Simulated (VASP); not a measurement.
# B3Pd (P-6m2) in VASP: single point with PBE

Aim: the single point of B3Pd with PBE.

Program: VASP 6.6.1. These are calculated values, not measurements. Logs are shortened: lines on timing, memory, paths and dates and some standing lists are left out, and cuts for length are marked.

## Step 1: The cell of the first run

The structure is hexagonal, space group P-6m2 (No. 187). Conventional cell: a = 2.894 Å, b = 2.894 Å, c = 4.825 Å, α = 90.00°, β = 90.00°, γ = 120.00°. Within 2.1 Å of B (site symmetry 3m) lie 4 B at 1.55 to 1.84 Å. Within 2.4 Å of B (site symmetry -6m2) lie 6 B at 1.84 Å. Pd (site symmetry -6m2) has 12 B at 2.34 to 2.93 Å and 6 Pd at 2.89 Å within 3.1 Å.

## Step 2: Single point, PBE, collinear spin

Contents of INCAR:

```
  PREC = Accurate
  ENCUT = 500
  EDIFF = 1E-6
  ISMEAR = 0
  SIGMA = 0.1
  LREAL = F
  LASPH = T
  NELM = 200
  ALGO = Normal
  ISIF = 2
  LWAVE = F
  LCHARG = T
  ISPIN = 2
  MAGMOM = 0 0 0 1
  LORBIT = 11
  LMAXMIX = 4
  GGA = PE
  LELF = T
  LVHAR = T
  NBANDS = 22
  GGA_COMPAT = F
```

Contents of KPOINTS:

```
regular mesh
0
Gamma
  6 6 4
```

Contents of POSCAR:

```
B3Pd
1.0
    2.8937352525      0.0000000000      0.0000000000
   -1.4468676262      2.5060482405      0.0000000000
    0.0000000000      0.0000000000      4.8248507741
B Pd
3 1
Direct
    0.0000000000      0.0000000000      0.8390769955
    0.0000000000      0.0000000000      0.1609230045
    0.6666666667      0.3333333333      0.0000000000
    0.3333333333      0.6666666667      0.5000000000
```

Potentials or basis: VASP PAW PBE potentials, release 64 (B, Pd).

The run is started by

```bash
cat potpaw_PBE.64/B/POTCAR potpaw_PBE.64/Pd/POTCAR > POTCAR
mpirun -np 1 vasp_std > vasp.out
```

OUTCAR:

```text
PREC = Accurate
   ENCUT = 500
   EDIFF = 1E-6
   ISMEAR = 0
   LREAL = F
   LASPH = T
   NELM = 200
   ISIF = 2
   ISPIN = 2
   LORBIT = 11
   GGA = PE

 ion  position               nearest neighbor table
   1  0.000  0.000  0.839-   2 1.55   3 1.84   3 1.84   3 1.84   4 2.34   4 2.34   4 2.34
   2  0.000  0.000  0.161-   1 1.55   3 1.84   3 1.84   3 1.84   4 2.34   4 2.34   4 2.34
   3  0.667  0.333  0.000-   1 1.84   2 1.84   1 1.84   2 1.84   1 1.84   2 1.84
   4  0.333  0.667  0.500-   1 2.34   2 2.34   1 2.34   2 2.34   1 2.34   2 2.34

  LATTYP: Found a hexagonal cell.
 ALAT       =     2.8937352525
 C/A-ratio  =     1.6673435381

  Lattice vectors:

 A1 = (   2.8937352525,   0.0000000000,   0.0000000000)
 A2 = (  -1.4468676262,   2.5060482405,   0.0000000000)
 A3 = (   0.0000000000,   0.0000000000,   4.8248507741)

Analysis of symmetry for initial positions (statically):
=====================================================================
 Subroutine PRICEL returns:
 Original cell was already a primitive cell.

 Routine SETGRP: Setting up the symmetry group for a
 hexagonal supercell.

 Subroutine GETGRP returns: Found 12 space group operations
 (whereof 12 operations were pure point group operations)
 out of a pool of 24 trial point group operations.

The static configuration has the point symmetry D_3h.

Analysis of symmetry for dynamics (positions and initial velocities):
=====================================================================
 Subroutine PRICEL returns:
 Original cell was already a primitive cell.

 Routine SETGRP: Setting up the symmetry group for a
 hexagonal supercell.

 Subroutine GETGRP returns: Found 12 space group operations
 (whereof 12 operations were pure point group operations)
 out of a pool of 24 trial point group operations.

The dynamic configuration has the point symmetry D_3h.

Analysis of structural, dynamic, and magnetic symmetry:
=====================================================================
 Subroutine PRICEL returns:
 Original cell was already a primitive cell.

 Routine SETGRP: Setting up the symmetry group for a
 hexagonal supercell.

 Subroutine GETGRP returns: Found 12 space group operations
 (whereof 12 operations were pure point group operations)
 out of a pool of 24 trial point group operations.

The overall configuration has the point symmetry D_3h.

 Subroutine INISYM returns: Found 12 space group operations
 (whereof 12 operations are pure point group operations),
 and found     1 'primitive' translations

----------------------------------------------------------------------------------------

                                     Primitive cell

  volume of cell :      34.9890

  direct lattice vectors                    reciprocal lattice vectors
     2.893735252  0.000000000  0.000000000     0.345574115  0.199517309  0.000000000
    -1.446867626  2.506048241  0.000000000     0.000000000  0.399034617  0.000000000
     0.000000000  0.000000000  4.824850774     0.000000000  0.000000000  0.207260296

  length of vectors
     2.893735252  2.893735252  4.824850774     0.399034617  0.399034617  0.207260296

  position of ions in fractional coordinates (direct lattice)
     0.000000000  0.000000000  0.839076996
     0.000000000  0.000000000  0.160923004
     0.666666667  0.333333333  0.000000000
     0.333333333  0.666666667  0.500000000

  ion indices of the primitive-cell ions
   primitive index   ion index
                 1           1
                 2           2
                 3           3
                 4           4

----------------------------------------------------------------------------------------

 KPOINTS: regular mesh

Automatic generation of k-mesh.
 Grid dimensions read from file:
 generate k-points for:    6    6    4

 Generating k-lattice:

  Cartesian coordinates                     Fractional coordinates (reciprocal lattice)
     0.057595686  0.033252885  0.000000000     0.166666667  0.000000000  0.000000000
     0.000000000  0.066505770  0.000000000     0.000000000  0.166666667  0.000000000
     0.000000000  0.000000000  0.051815074     0.000000000  0.000000000  0.250000000

  Length of vectors
     0.066505770  0.066505770  0.051815074

  Shift w.r.t. Gamma in fractional coordinates (k-lattice)
     0.000000000  0.000000000  0.000000000

 Subroutine IBZKPT returns following result:
 ===========================================

 Found     21 irreducible k-points:

 Following reciprocal coordinates:
            Coordinates               Weight
  0.000000  0.000000  0.000000      1.000000
  0.166667 -0.000000  0.000000      6.000000
  0.333333 -0.000000  0.000000      6.000000
  0.500000 -0.000000  0.000000      3.000000
  0.166667  0.166667  0.000000      6.000000
  0.333333  0.166667  0.000000     12.000000
[... 13 lines left out ...]
  0.333333  0.166667  0.500000     12.000000
  0.333333  0.333333  0.500000      2.000000
   k-points           NKPTS =     21   k-points in BZ     NKDIM =     21   number of bands    NBANDS=     22
   number of dos      NEDOS =    301   number of ions     NIONS =      4
   total plane-waves  NPLWV =  20736
   dimension x,y,z NGX =    24 NGY =   24 NGZ =   36
   dimension x,y,z NGXF=    48 NGYF=   48 NGZF=   72
   ions per type =               3   1
   NGX,Y,Z   is equivalent  to a cutoff of  13.79, 13.79, 12.40 a.u.
   NGXF,Y,Z  is equivalent  to a cutoff of  27.58, 27.58, 24.81 a.u.
 SYSTEM =  unknown system
   PREC   = accura    normal or accurate (medium, high low for compatibility)
   ISTART =      0    job   : 0-new  1-cont  2-samecut
   ICHARG =      2    charge: 1-file 2-atom 10-const
   ISPIN  =      2    spin polarized calculation?
   LNONCOLLINEAR =      F non collinear calculations
   LSORBIT =      F    spin-orbit coupling
   LASPH  =      T    aspherical Exc in radial PAW
   ENCUT  =  500.0 eV  36.75 Ry    6.06 a.u.   5.28  5.28  8.80*2*pi/ulx,y,z
   NELM   =    200;   NELMIN=  2; NELMDL= -5     # of ELM steps
   EDIFF  = 0.1E-05   stopping-criterion for ELM
   LREAL  =      F    real-space projection
[... 7 lines left out ...]
   TEBEG  =    0.0;   TEEND  =   0.0 temperature during run
   PSTRESS=    0.0 pullay stress
   NELECT =      19.0000    total number of electrons
   NUPDOWN=      -1.0000    fix difference up-down
   EMIN   =  10.00;   EMAX   =-10.00  energy-range for DOS
   EFERMI =   0.00;   METHOD = LEGACY
   ISMEAR =     0;   SIGMA  =   0.10  broadening in eV -4-tet -1-fermi 0-gaus
   EFERMI_NEDOS =   21; number of points for ismear=-14 and -15
   IALGO  =     38    algorithm
   IMIX   =      4    mixing-type and parameters
     AMIX     =   0.40;   BMIX     =  1.00
     AMIX_MAG =   1.60;   BMIX_MAG =  1.00
  volume/ion in A,a.u.               =       8.75        59.03
  Fermi-wavevector in a.u.,A,eV,Ry     =   1.335617  2.523950 24.271069  1.783873
  Thomas-Fermi vector in A             =   2.464307
   LORBIT       =     11    0 simple, 1 ext, 2 COOP (PROOUT), +10 PAW based schemes
   GGA     = PE    functional components
   LHFCALC =     F    Hartree Fock is set to
   AEXX    =    0.0000 exact exchange contribution
   IVDW    =     0    specifies the selected vdW correction
   LEPSILON=     F    determine dielectric tensor
   LRPA    =     F    only Hartree local field effects (RPA)
 spin polarized calculation
 Gauss-broadening in eV      SIGMA  =   0.10
  energy-cutoff  :      500.00
  volume of cell :       34.99
 maximum number of plane-waves:       901
 NGX is ok and might be reduce to    24

 number of electron      19.0000000 magnetization       0.0026175

 number of electron      19.0000000 magnetization      -0.0003782

 Free energy of the ion-electron system (eV)
  ---------------------------------------------------
  ext. energy  EPLUGINS =         0.00000000
  ---------------------------------------------------
  free energy    TOTEN  =       -24.30274860 eV

  energy without entropy =      -24.29564357  energy(sigma->0) =      -24.29919609

 E-fermi :   8.7177     XC(G=0): -12.6165

 val. band max:        8.6942996263   @ k =   0.1667   0.1667   0.2500
 cond. band min:       8.7449536714   @ k =   0.0000   0.0000   0.0000
 fundamental gap:      0.0506540451
 Fermi energy:         8.7176534207

 spin component 1

 k-point     1 :       0.0000    0.0000    0.0000
  band No.  band energies     occupation
      1      -6.0649      1.00000
      2       1.0106      1.00000
      3       1.4364      1.00000
      4       4.7600      1.00000
      5       4.7600      1.00000
      6       5.1705      1.00000
[... 13 lines left out ...]
     20      26.5064      0.00000
     21      27.3638      0.00000

 k-point     2 :       0.1667   -0.0000    0.0000
  band No.  band energies     occupation
      1      -5.5521      1.00000
      2       1.1535      1.00000
      3       2.0459      1.00000
      4       4.2029      1.00000
      5       5.0415      1.00000
      6       5.1482      1.00000
[... 13 lines left out ...]
     20      26.4182      0.00000
     21      26.7575      0.00000

 k-point     3 :       0.3333   -0.0000    0.0000
  band No.  band energies     occupation
      1      -4.0623      1.00000
      2       1.4591      1.00000
      3       1.6830      1.00000
      4       2.9145      1.00000
      5       5.1443      1.00000
      6       5.3414      1.00000
[... 13 lines left out ...]
     20      24.5699      0.00000
     21      27.4836      0.00000
[... 385 lines left out ...]
 k-point    20 :       0.3333    0.1667    0.5000
  band No.  band energies     occupation
      1      -2.6649      1.00000
      2       0.5735      1.00000
      3       2.1170      1.00000
      4       3.0990      1.00000
      5       3.5505      1.00000
      6       3.9691      1.00000
[... 13 lines left out ...]
     20      23.8489      0.00000
     21      26.4413      0.00000

 k-point    21 :       0.3333    0.3333    0.5000
  band No.  band energies     occupation
      1      -1.5446      1.00000
      2       0.0707      1.00000
      3       1.8374      1.00000
      4       2.8518      1.00000
      5       3.7539      1.00000
      6       3.9883      1.00000
[... 13 lines left out ...]
     20      22.4657      0.00000
     21      23.2206      0.00000
 Fermi energy:         8.7176534207

 spin component 2

 k-point     1 :       0.0000    0.0000    0.0000
  band No.  band energies     occupation
      1      -6.0648      1.00000
      2       1.0106      1.00000
      3       1.4361      1.00000
      4       4.7598      1.00000
      5       4.7598      1.00000
      6       5.1704      1.00000
[... 13 lines left out ...]
     20      26.5062      0.00000
     21      27.3637      0.00000

 k-point     2 :       0.1667   -0.0000    0.0000
  band No.  band energies     occupation
      1      -5.5521      1.00000
      2       1.1535      1.00000
      3       2.0456      1.00000
      4       4.2028      1.00000
      5       5.0414      1.00000
      6       5.1480      1.00000
[... 13 lines left out ...]
     20      26.4180      0.00000
     21      26.7576      0.00000

 k-point     3 :       0.3333   -0.0000    0.0000
  band No.  band energies     occupation
      1      -4.0622      1.00000
      2       1.4589      1.00000
      3       1.6830      1.00000
      4       2.9143      1.00000
      5       5.1440      1.00000
      6       5.3411      1.00000
[... 13 lines left out ...]
     20      24.5697      0.00000
     21      27.4835      0.00000
[... 385 lines left out ...]
 k-point    20 :       0.3333    0.1667    0.5000
  band No.  band energies     occupation
      1      -2.6649      1.00000
      2       0.5736      1.00000
      3       2.1168      1.00000
      4       3.0989      1.00000
      5       3.5503      1.00000
      6       3.9689      1.00000
[... 13 lines left out ...]
     20      23.8486      0.00000
     21      26.4414      0.00000

 k-point    21 :       0.3333    0.3333    0.5000
  band No.  band energies     occupation
      1      -1.5446      1.00000
      2       0.0706      1.00000
      3       1.8375      1.00000
      4       2.8516      1.00000
      5       3.7537      1.00000
      6       3.9881      1.00000
[... 13 lines left out ...]
     20      22.4655      0.00000
     21      23.2206      0.00000
 [bands above 21 left out]

------------------------ aborting loop because EDIFF is reached ----------------------------------------

  FORCE on cell =-STRESS in cart. coord.  units (eV):
  Direction    XX          YY          ZZ          XY          YZ          ZX
  --------------------------------------------------------------------------------------
  -------------------------------------------------------------------------------------
  Total        0.1525564      0.1525564     -0.1903442      0.0000000      0.0000000      0.0000000
  in kB        6.9856814      6.9856814     -8.7160174      0.0000000      0.0000000      0.0000000
  external PRESSURE =       1.7517818 kB  Pullay stress =       0.0000000 kB

 VOLUME and BASIS-vectors are now :
 -----------------------------------------------------------------------------
  energy-cutoff  :      500.00
  volume of cell :       34.99
      direct lattice vectors                 reciprocal lattice vectors
     2.893735252  0.000000000  0.000000000     0.345574115  0.199517309  0.000000000
    -1.446867626  2.506048241  0.000000000     0.000000000  0.399034617  0.000000000
     0.000000000  0.000000000  4.824850774     0.000000000  0.000000000  0.207260296

 POSITION                                       TOTAL-FORCE (eV/Angst)
 -----------------------------------------------------------------------------------
      0.00000      0.00000      4.04842         0.000000      0.000000      0.010031
      0.00000      0.00000      0.77643         0.000000      0.000000     -0.010031
      1.44687      0.83535      0.00000         0.000000     -0.000000      0.000000
     -0.00000      1.67070      2.41243        -0.000000      0.000000      0.000000
 -----------------------------------------------------------------------------------
    total drift:                                0.000000     -0.000000     -0.000000

  FREE ENERGIE OF THE ION-ELECTRON SYSTEM (eV)
  ---------------------------------------------------
  free  energy   TOTEN  =       -24.3027486035 eV

  energy  without entropy=      -24.2956435711  energy(sigma->0) =      -24.29919609

 total charge

# of ion       s       p       d       tot
------------------------------------------
    1        0.667   1.268   0.000   1.936
    2        0.667   1.268   0.000   1.936
    3        0.680   1.216   0.000   1.895
    4        0.447   0.601   8.543   9.591
--------------------------------------------------
tot          2.462   4.353   8.543  15.358

 magnetization (x)

# of ion       s       p       d       tot
------------------------------------------
    1        0.000   0.000   0.000   0.000
    2        0.000   0.000   0.000   0.000
    3       -0.000  -0.000   0.000  -0.000
    4       -0.000  -0.000  -0.000  -0.000
--------------------------------------------------
tot         -0.000  -0.000  -0.000  -0.000
```

It took 57 s on 1 thread of Intel Xeon 8259CL, shared host; peak memory 0.18 GiB.

What came out:

```
Free energy                                           : -24.3027 eV
Pressure                                              : 0.2 GPa
Largest force                                         : 0.010 eV/Å
Net moment                                            : 0.00 μB per cell
Valence electrons inside the program's atomic spheres : B 1.94, 1.90 (each value once); Pd 9.59
```

Forces in eV/Å, atoms in the order of the input:
```
B    0.000  0.000  0.010
B    0.000  0.000 -0.010
B    0.000  0.000  0.000
Pd   0.000  0.000  0.000
```

Caveat: the k points lie up to 0.42 Å⁻¹ apart.
